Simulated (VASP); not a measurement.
A run of VASP 6.6.1:

The input INCAR:

```
PREC     = Accurate       # precision mode
ENCUT    = 520            # plane-wave cutoff, eV
EDIFF    = 1E-6           # SCF threshold, eV
ISMEAR   = -1             # smearing method
SIGMA    = 0.01           # smearing width, eV
LREAL    = Auto         
LASPH    = True           # aspherical terms in the spheres
NELM     = 100            # most SCF steps
ALGO     = Normal         # electronic algorithm
ISIF     = 2              # what is computed and relaxed
LWAVE    = False          # write WAVECAR
LCHARG   = False          # write CHGCAR
GGA      = PE             # functional
NBANDS   = 158            # bands
NELECT   = 256.0        
LUSENCCL = False
```

Contents of KPOINTS:

```
regular mesh
0
Gamma
  3 3 3
```

POSCAR

```
SbC15O32
1.0
   -4.7845453300      6.3155396400      5.6788908400
    4.7845453300     -6.3155396400      5.6788908400
    4.7845453300      6.3155396400     -5.6788908400
Sb C O
1 15 32
Direct
    0.8014992600      0.6250000000      0.6764992600
    0.3014992600      0.1250000000      0.6764992600
    0.3014992600      0.6250000000      0.1764992600
    0.8014992600      0.1250000000      0.1764992600
    0.5514992600      0.3750000000      0.1764992600
    0.0514992600      0.8750000000      0.1764992600
    0.0514992600      0.3750000000      0.6764992600
    0.5514992600      0.8750000000      0.6764992600
    0.4485007400      0.1250000000      0.3235007400
    0.9485007400      0.6250000000      0.3235007400
    0.9485007400      0.1250000000      0.8235007400
    0.4485007400      0.6250000000      0.8235007400
    0.1985007400      0.3750000000      0.3235007400
    0.6985007400      0.8750000000      0.3235007400
    0.6985007400      0.3750000000      0.8235007400
    0.1985007400      0.8750000000      0.8235007400
    0.1399557400      0.4172770700      0.4236497900
    0.6399557400      0.9172770700      0.4236497900
    0.6399557400      0.4172770700      0.9236497900
    0.1399557400      0.9172770700      0.9236497900
    0.2563727200      0.3327229300      0.2226786700
    0.7563727200      0.8327229300      0.2226786700
    0.7563727200      0.3327229300      0.7226786700
    0.2563727200      0.8327229300      0.7226786700
    0.3899557400      0.4663059500      0.7226786700
    0.8899557400      0.9663059500      0.7226786700
    0.8899557400      0.4663059500      0.2226786700
    0.3899557400      0.9663059500      0.2226786700
    0.6100442600      0.5336940500      0.2773213300
    0.1100442600      0.0336940500      0.2773213300
    0.1100442600      0.5336940500      0.7773213300
    0.6100442600      0.0336940500      0.7773213300
    0.5063727200      0.2836940500      0.4236497900
    0.0063727200      0.7836940500      0.4236497900
    0.0063727200      0.2836940500      0.9236497900
    0.5063727200      0.7836940500      0.9236497900
    0.4936272800      0.7163059500      0.5763502100
    0.9936272800      0.2163059500      0.5763502100
    0.9936272800      0.7163059500      0.0763502100
    0.4936272800      0.2163059500      0.0763502100
    0.7436272800      0.6672770700      0.7773213300
    0.2436272800      0.1672770700      0.7773213300
    0.2436272800      0.6672770700      0.2773213300
    0.7436272800      0.1672770700      0.2773213300
    0.8600442600      0.5827229300      0.5763502100
    0.3600442600      0.0827229300      0.5763502100
    0.3600442600      0.5827229300      0.0763502100
    0.8600442600      0.0827229300      0.0763502100
```

Potentials or basis: VASP PAW PBE potentials, release 64 (Sb, C, O).

The run is started by

```bash
$ cat potpaw_PBE.64/Sb/POTCAR potpaw_PBE.64/C/POTCAR potpaw_PBE.64/O/POTCAR > POTCAR
$ mpirun -np 1 vasp_std > vasp.out
```

Hardware: 1 × NVIDIA H100 80GB with 1 thread of Intel Xeon 8481C, on a shared host.

Estimate the wall time of this run.

Run time: 76 s on 1 × NVIDIA H100 80GB with 1 thread of Intel Xeon 8481C, on a shared host, peak memory 2 GiB. Counts: scf iterations 16, k points 10.
